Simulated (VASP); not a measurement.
Au, 1 atom in the cell. The structure is cubic, space group Fm-3m (No. 225). Conventional cell: a = 4.083 Å, b = 4.083 Å, c = 4.083 Å, α = 90.00°, β = 90.00°, γ = 90.00°. Au (site symmetry m-3m) has 12 Au at 2.89 Å within 3.8 Å. 

| Quantity | Value |
| --- | --- |
| Program | VASP 6.6.1 |
| Task | single point |
| Functional | PBEsol |
| Potentials or basis | VASP PAW PBE potentials, release 64 (Au) |
| Cutoff | 500 eV |
| k mesh | 34 × 34 × 34 |
| Occupations | gaussian, width 0.1 eV |
| Spin | no spin polarisation |
| Dipole correction | no |
| Further INCAR settings | ALGO = Normal; EDIFF = 1e-06; NBANDS = 12 |

Potentials or basis: VASP PAW PBE potentials, release 64 (Au).

Run with:

```console
$ cat potpaw_PBE.64/Au/POTCAR > POTCAR
$ mpirun -np 1 vasp_std > vasp.out
```

Hardware: 1 thread of Intel Xeon 8481C, on a shared host.

**Question.** How long does it take, and how much memory?

**Answer.** Wall time 3 min on 1 thread of Intel Xeon 8481C, on a shared host, peak memory 0.31 GiB. Counts: scf iterations 11, k points 1059.
